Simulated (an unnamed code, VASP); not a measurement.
# Mg: VASP beside the unnamed code

```
CELL_PARAMETERS angstrom
3.13250 0.00000 0.00000
-1.56625 2.71283 0.00000
0.00000 0.00000 5.08489
ATOMIC_POSITIONS crystal
Mg 0.33333 0.66667 0.25000
Mg 0.66667 0.33333 0.75000
```

Alike in both runs: task single point; functional LDA; k mesh 12 × 12 × 6; no spin polarisation.

```csv
,VASP,unnamed code
version,VASP 6.6.1,unnamed code
potentials or method,"VASP PAW LDA potentials, release 64 (Mg), cutoff 520 eV","plane waves (420 eV) with PAW, scalar-relativistic"
occupations,"methfessel-paxton of order 1, width 0.6 eV","cold, width 0.6 eV"
valence electrons in the cell,4,20
```

|  | VASP | unnamed code | unnamed code less VASP |
| --- | --- | --- | --- |
| pressure (GPa) | -0.3 | 0.0 | +0.34 |
| traceless stress, the component that is largest in VASP (GPa) | -0.35 | -0.08 | +0.274 |

LDA's correlation is that of Perdew and Zunger in VASP and of Perdew and Wang (1992) in the unnamed code. VASP's potentials hold 4 valence electrons a cell and the unnamed code's 20, so a difference there can come from the potentials and not from the codes.

Time and hardware:

|  | VASP | unnamed code |
| --- | --- | --- |
| wall time | not given | 1 s |
| run on | 1 core | 2 threads |
| processor | Intel Xeon Platinum 8375C (Ice Lake) | Arm Neoverse V1 |
| launch command | `mpirun -np 1 vasp_std > vasp.out` | `dft run input.yaml --threads 2 --pin off --max-ram 5120MiB --backend cpu --events-out ev --progress --plain --runs-dir out` |

Each run was timed once on a host shared with other jobs, which can slow it. A run may also have computed things that aren't shown. The unnamed code was a development build.
